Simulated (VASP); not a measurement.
Write the native input for VASP 6.6.1 that does the following.

```yaml
Task: single point
Functional: PBE
Potentials_or_basis: VASP PAW PBE potentials, release 64 (In_d, P)
Cutoff: 520 eV
k_mesh: 8 × 6 × 1
Occupations: gaussian, width 0.05 eV
Spin: no spin polarisation
Dipole_correction: yes
Further_INCAR_settings: ALGO = Normal; EDIFF = 1e-07; NBANDS = 76
```

The structure of InP lies in POSCAR:

```
InP
1.0
    4.2144047905      0.0000000000      0.0000000000
    0.0000000000      5.9600684120      0.0000000000
    0.0000000000      0.0000000000     27.6432143714
In P
7 7
Direct
    0.5000000000      0.5000000000      0.2713143233
    0.0000000000      0.0000000000      0.3475428822
    0.5000000000      0.5000000000      0.4237714411
    0.0000000000      0.0000000000      0.5000000000
    0.5000000000      0.5000000000      0.5762285589
    0.0000000000      0.0000000000      0.6524571178
    0.5000000000      0.5000000000      0.7286856767
    0.0000000000      0.7500000000      0.2713143233
    0.5000000000      0.2500000000      0.3475428822
    0.0000000000      0.7500000000      0.4237714411
    0.5000000000      0.2500000000      0.5000000000
    0.0000000000      0.7500000000      0.5762285589
    0.5000000000      0.2500000000      0.6524571178
    0.0000000000      0.7500000000      0.7286856767
```

The input as run:

INCAR

```
SYSTEM = InP
ALGO     = Normal         ! electronic algorithm
DIPOL    = 0.5 0.5 0.500
EDIFF    = 1E-7           ! SCF threshold, eV
ENCUT    = 520            ! plane-wave cutoff, eV
GGA      = PE             ! functional
IDIPOL   = 3            
ISIF     = 2              ! what is computed and relaxed
ISMEAR   = 0              ! smearing method
KPAR     = 4            
LASPH    = .TRUE.         ! aspherical terms in the spheres
LCHARG   = .FALSE.        ! write CHGCAR
LDIPOL   = .TRUE.       
LREAL    = .FALSE.        ! projectors in reciprocal space
LWAVE    = .FALSE.        ! write WAVECAR
NBANDS   = 76             ! bands
NELM     = 80             ! most SCF steps
PREC     = Accurate       ! precision mode
SIGMA    = 0.05           ! smearing width, eV
```

KPOINTS

```
k-points
0
G
  8 6 1
  0 0 0
```

Potentials or basis: VASP PAW PBE potentials, release 64 (In_d, P).

Run with:

```bash
$ cat potpaw_PBE.64/In_d/POTCAR potpaw_PBE.64/P/POTCAR > POTCAR
$ mpirun -np 4 vasp_std > vasp.out
```

It gave:

| Property | Result |
| --- | --- |
| Largest force | 1.540 eV/Å |
| Band gap on the k mesh | 0.32 eV (least direct gap 0.34 eV) |

Caveat: semilocal functionals underestimate gaps, and a narrow one can read as zero; spin-orbit coupling is left out, which moves the levels of the heavy elements.

Wall time 17 min on 4 MPI ranks on Oxide Virtual Turin-like Processor, with other jobs on the host, peak memory 1.1 GiB a rank.
